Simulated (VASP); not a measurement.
Wanted: the native input for a VASP 6.6.1 run.

| Quantity | Value |
| --- | --- |
| Task | single point |
| Functional | PBE |
| Dispersion | D3(BJ) |
| Potentials or basis | VASP PAW PBE potentials, release 64 (Zr_sv, S) |
| Cutoff | 400 eV |
| k mesh | 9 × 9 × 1 |
| Occupations | gaussian, width 0.05 eV |
| Spin | no spin polarisation |
| Dipole correction | yes |
| Further INCAR settings | ALGO = Normal; EDIFF = 1e-06; NBANDS = 33; NELMDL = -8 |

The structure of ZrS2 lies in POSCAR:

```
ZrS2
1.0
    3.5417231155      0.0000000000      0.0000000000
   -1.7708615578      3.0672221911      0.0000000000
    0.0000000000      0.0000000000     23.8028223139
Zr S
2 4
Direct
    0.0000000000      0.0000000000      0.2552514781
    0.6666666667      1.3333333333      0.5867840608
    0.3333333333      0.6666666667      0.3214497447
    0.3333333333      0.6666666667      0.1890532114
    0.3333333333      0.6666666667      0.6529823274
    0.3333333333      0.6666666667      0.5205857941
```

These files were run (other wordings do the same):

INCAR

```
PREC = Accurate
ENCUT = 400
EDIFF = 1E-6
ISMEAR = 0
SIGMA = 0.05
LREAL = False
LASPH = True
NELM = 120
ALGO = Normal
ISIF = 2
LWAVE = False
LCHARG = False
LDIPOL = True
IDIPOL = 3
DIPOL = 0.5 0.5 0.421
GGA = PE
IVDW = 12
NBANDS = 33
GGA_COMPAT = False
NELMDL = -8
```

KPOINTS

```
Automatic mesh
0
Gamma
  9 9 1
```

Potentials or basis: VASP PAW PBE potentials, release 64 (Zr_sv, S).

The run is started by

```sh
$ cat potpaw_PBE.64/Zr_sv/POTCAR potpaw_PBE.64/S/POTCAR > POTCAR
$ mpirun -np 1 vasp_std > vasp.out
```

It gave:

The largest force is 0.037 eV/Å and the band gap on the k mesh is 0.98 eV (least direct gap 1.23 eV). The dispersion energy per atom is -0.269 eV.

It took 3.8 min on 1 thread of Intel(R) Xeon(R) Processor (Emerald Rapids), on a shared host, peak memory 0.31 GiB.
